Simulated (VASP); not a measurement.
Input of a VASP 6.6.1 run:

The input INCAR:

```
ALGO = Normal
EDIFF = 1E-7
EDIFFG = -0.03
ENCUT = 600
GGA = PS
GGA_COMPAT = False
IBRION = 2
ISIF = 8
ISMEAR = 0
LASPH = True
LCHARG = False
LREAL = False
LWAVE = False
NELM = 120
NELMIN = 4
NSW = 80
PREC = Accurate
SIGMA = 0.01
```

Contents of KPOINTS:

```
k-points
0
Gamma
  7 7 7
```

POSCAR

```
BaO
1.0
    0.0000000000      2.7500000000      2.7500000000
    2.7500000000      0.0000000000      2.7500000000
    2.7500000000      2.7500000000      0.0000000000
Ba O
1 1
Direct
    0.0000000000      0.0000000000      0.0000000000
    0.5000000000      0.5000000000      0.5000000000
```

Potentials or basis: VASP PAW PBE potentials, release 64 (Ba_sv, O).

The run is started by

```console
$ cat potpaw_PBE.64/Ba_sv/POTCAR potpaw_PBE.64/O/POTCAR > POTCAR
$ mpirun -np 1 vasp_std > vasp.out
```

**Question.** What does it give for the space group after relaxing (to 0.1 Å)?

**Answer.** Fm-3m (No. 225).

**Question.** Predict the relaxed volume.

**Answer.** 21.16 Å³/atom.

Final structure:
```
CELL_PARAMETERS angstrom
0.00000 2.76604 2.76604
2.76604 0.00000 2.76604
2.76604 2.76604 0.00000
ATOMIC_POSITIONS crystal
Ba 0.00000 0.00000 0.00000
O 0.50000 0.50000 0.50000
```

Caveat: the PAW data sets were made with another functional, which shifts forces and pressure a little. Zero-point motion and thermal expansion aren't in these numbers.

Run time: the PBEsol cell relaxation behind this (2 atoms in its input) took 60 s of wall time on one MPI rank of Intel Xeon 8259CL. The host was shared with other jobs, which can slow a run.
